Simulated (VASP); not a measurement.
# Sr (Im-3m) in VASP: single point with r2SCAN

Aim: the single point of Sr with r2SCAN.

All numbers are computed with VASP 6.6.1; they aren't measurements. Logs are shortened: lines on timing, memory, paths and dates and some standing lists are left out, and cuts for length are marked.

**1. The cell of the first run**

Symmetry: Im-3m, No. 229, cubic system. Conventional cell: a = 4.762 Å, b = 4.762 Å, c = 4.762 Å, α = 90.00°, β = 90.00°, γ = 90.00°. Within 5.4 Å of Sr (site symmetry m-3m) lie 14 Sr at 4.12 to 4.76 Å.

This isn't the form of Sr at room conditions, which is fcc.

**2. Single point, r2SCAN**

POSCAR reads:

```
Sr
1.0
   -2.3808800000      2.3808800000      2.3808800000
    2.3808800000     -2.3808800000      2.3808800000
    2.3808800000      2.3808800000     -2.3808800000
Sr
1
Direct
    0.0000000000      0.0000000000      0.0000000000
```

INCAR.step1 reads:

```
PREC     = Accurate       # precision mode
ENCUT    = 550            # plane-wave cutoff, eV
ISMEAR   = -1             # smearing method
SIGMA    = 0.1            # smearing width, eV
LREAL    = False          # projectors in reciprocal space
LASPH    = True           # aspherical terms in the spheres
NELM     = 120            # most SCF steps
NBANDS   = 11             # bands
GGA      = PE             # functional
ALGO     = Normal         # electronic algorithm
EDIFF    = 1E-5           # SCF threshold, eV
LWAVE    = True           # write WAVECAR
LCHARG   = False          # write CHGCAR
GGA_COMPAT= False
```

INCAR.step2 reads:

```
PREC     = Accurate       # precision mode
ENCUT    = 550            # plane-wave cutoff, eV
EDIFF    = 1E-6           # SCF threshold, eV
ISMEAR   = -1             # smearing method
SIGMA    = 0.1            # smearing width, eV
LREAL    = False          # projectors in reciprocal space
LASPH    = True           # aspherical terms in the spheres
NELM     = 120            # most SCF steps
ALGO     = Normal         # electronic algorithm
ISIF     = 2              # what is computed and relaxed
LWAVE    = False          # write WAVECAR
LCHARG   = False          # write CHGCAR
METAGGA  = R2SCAN         # meta-GGA
LMIXTAU  = True         
NBANDS   = 11             # bands
ISTART   = 1            
GGA_COMPAT= False
```

KPOINTS reads:

```
regular mesh
0
Gamma
  10 10 10
```

Potentials or basis: VASP PAW PBE potentials, release 64 (Sr_sv).

Launch:

```bash
$ cat potpaw_PBE.64/Sr_sv/POTCAR > POTCAR
$ cp INCAR.step1 INCAR
$ mpirun -np 1 vasp_std > vasp.out
$ cp INCAR.step2 INCAR
$ mpirun -np 1 vasp_std > vasp.out
```

OUTCAR:

```text
PREC = Accurate
   ENCUT = 550
   EDIFF = 1E-6
   ISMEAR = -1
   LREAL = False
   LASPH = True
   NELM = 120
   ISIF = 2
   METAGGA = R2SCAN
   ISTART = 1

 ion  position               nearest neighbor table
   1  0.000  0.000  0.000-

  LATTYP: Found a body centered cubic cell.
 ALAT       =     4.7617600000

  Lattice vectors:

 A1 = (  -2.3808800000,   2.3808800000,   2.3808800000)
 A2 = (   2.3808800000,  -2.3808800000,   2.3808800000)
 A3 = (   2.3808800000,   2.3808800000,  -2.3808800000)

Analysis of symmetry for initial positions (statically):
=====================================================================
 Subroutine PRICEL returns:
 Original cell was already a primitive cell.

 Routine SETGRP: Setting up the symmetry group for a
 body centered cubic supercell.

 Subroutine GETGRP returns: Found 48 space group operations
 (whereof 48 operations were pure point group operations)
 out of a pool of 48 trial point group operations.

The static configuration has the point symmetry O_h .

Analysis of symmetry for dynamics (positions and initial velocities):
=====================================================================
 Subroutine PRICEL returns:
 Original cell was already a primitive cell.

 Routine SETGRP: Setting up the symmetry group for a
 body centered cubic supercell.

 Subroutine GETGRP returns: Found 48 space group operations
 (whereof 48 operations were pure point group operations)
 out of a pool of 48 trial point group operations.

The dynamic configuration has the point symmetry O_h .

 Subroutine INISYM returns: Found 48 space group operations
 (whereof 48 operations are pure point group operations),
 and found     1 'primitive' translations

----------------------------------------------------------------------------------------

                                     Primitive cell

  volume of cell :      53.9849

  direct lattice vectors                    reciprocal lattice vectors
    -2.380880000  2.380880000  2.380880000     0.000000000  0.210006384  0.210006384
     2.380880000 -2.380880000  2.380880000     0.210006384  0.000000000  0.210006384
     2.380880000  2.380880000 -2.380880000     0.210006384  0.210006384  0.000000000

  length of vectors
     4.123805127  4.123805127  4.123805127     0.296993877  0.296993877  0.296993877
[... 80 lines left out ...]
   LREAL  =      F    real-space projection
   EDIFFG = 0.1E-04   stopping-criterion for IOM
   NSW    =      0    number of steps for IOM
   IBRION =     -1    ionic relax: 0-MD 1-quasi-New 2-CG
   NFREE  =      0    steps in history (QN), initial steepest desc. (CG)
   ISIF   =      2    stress and relaxation
   ISYM   =      2    0-nonsym 1-usesym 2-fastsym
   POTIM  = 0.5000    time-step for ionic-motion
   TEBEG  =    0.0;   TEEND  =   0.0 temperature during run
   PSTRESS=    0.0 pullay stress
   NELECT =      10.0000    total number of electrons
   NUPDOWN=      -1.0000    fix difference up-down
   EMIN   =  10.00;   EMAX   =-10.00  energy-range for DOS
   EFERMI =   0.00;   METHOD = LEGACY
   ISMEAR =    -1;   SIGMA  =   0.10  broadening in eV -4-tet -1-fermi 0-gaus
   EFERMI_NEDOS =   21; number of points for ismear=-14 and -15
   IALGO  =     38    algorithm
   IMIX   =      4    mixing-type and parameters
     AMIX     =   0.40;   BMIX     =  1.00
     AMIX_MAG =   1.60;   BMIX_MAG =  1.00
  volume/ion in A,a.u.               =      53.98       364.31
  Fermi-wavevector in a.u.,A,eV,Ry     =   0.933220  1.763530 11.849306  0.870899
  Thomas-Fermi vector in A             =   2.059899
   LORBIT       =      0    0 simple, 1 ext, 2 COOP (PROOUT), +10 PAW based schemes
   METAGGA = R2SCAN    functional components
   LHFCALC =     F    Hartree Fock is set to
   AEXX    =    0.0000 exact exchange contribution
   IVDW    =     0    specifies the selected vdW correction
   LEPSILON=     F    determine dielectric tensor
   LRPA    =     F    only Hartree local field effects (RPA)
 non-spin polarized calculation
  energy-cutoff  :      550.00
  volume of cell :       53.98
 maximum number of plane-waves:      1594
   NGX = 15   NGY = 15   NGZ = 15

 number of electron      10.0000000 magnetization

 Free energy of the ion-electron system (eV)
  ---------------------------------------------------
  ext. energy  EPLUGINS =         0.00000000
  ---------------------------------------------------
  free energy    TOTEN  =       -15.11017998 eV

  energy without entropy =      -15.06655892  energy(sigma->0) =      -15.08836945

 E-fermi :   1.6655     XC(G=0):  -7.8433

 val. band max:        1.6497066433   @ k =  -0.4000  -0.4000   0.1000
 cond. band min:       1.6697538645   @ k =   0.5000   0.5000   0.3000
 fundamental gap:      0.0200472212
 Fermi energy:         1.6655285970

 k-point     1 :       0.0000    0.0000    0.0000
  band No.  band energies     occupation
      1     -36.3050      2.00000
      2     -17.5606      2.00000
      3     -17.5606      2.00000
      4     -17.5606      2.00000
      5      -2.1779      2.00000
      6       4.4501      0.00000
      7       4.4501      0.00000
      8       4.4501      0.00000
      9       5.8182      0.00000
     10       5.8182      0.00000
     11      10.3018      0.00000
[... 309 lines left out ...]
 k-point    24 :      -0.3000    0.3000    0.1000
  band No.  band energies     occupation
      1     -36.2918      2.00000
      2     -17.7024      2.00000
      3     -17.6148      2.00000
      4     -17.5771      2.00000
      5      -0.5420      2.00000
      6       2.9608      0.00000
      7       3.6378      0.00000
      8       4.9562      0.00000
      9       5.8937      0.00000
     10       6.2931      0.00000
     11       9.1917      0.00000

 [... further k-points ...]

------------------------ aborting loop because EDIFF is reached ----------------------------------------

  FORCE on cell =-STRESS in cart. coord.  units (eV):
  Direction    XX          YY          ZZ          XY          YZ          ZX
  --------------------------------------------------------------------------------------
  -------------------------------------------------------------------------------------
  Total        0.1644710      0.1644710      0.1644710      0.0000000      0.0000000     -0.0000000
  in kB        4.8812093      4.8812093      4.8812093      0.0000000      0.0000000     -0.0000000
  external PRESSURE =       4.8812093 kB  Pullay stress =       0.0000000 kB

 VOLUME and BASIS-vectors are now :
 -----------------------------------------------------------------------------
  energy-cutoff  :      550.00
  volume of cell :       53.98
      direct lattice vectors                 reciprocal lattice vectors
    -2.380880000  2.380880000  2.380880000     0.000000000  0.210006384  0.210006384
     2.380880000 -2.380880000  2.380880000     0.210006384  0.000000000  0.210006384
     2.380880000  2.380880000 -2.380880000     0.210006384  0.210006384  0.000000000

 POSITION                                       TOTAL-FORCE (eV/Angst)
 -----------------------------------------------------------------------------------
      0.00000      0.00000      0.00000         0.000000      0.000000      0.000000
 -----------------------------------------------------------------------------------
    total drift:                                0.000000      0.000000     -0.000000

  FREE ENERGIE OF THE ION-ELECTRON SYSTEM (eV)
  ---------------------------------------------------
  free  energy   TOTEN  =       -15.1101799835 eV

  energy  without entropy=      -15.0665589182  energy(sigma->0) =      -15.08836945
```

It took 85 s on 1 thread of Intel Xeon 8481C, shared host; peak memory 0.2 GiB.

Results:

- Free energy: -15.1102 eV
- Pressure: 0.5 GPa
- Band gap on the k mesh: zero (bands 5 and 6 overlap by 0.41 eV)

Caveat: the PAW data sets were made with another functional, which shifts forces and pressure a little.

The gap in the log of VASP goes by the Fermi energy; the results here count the filled bands.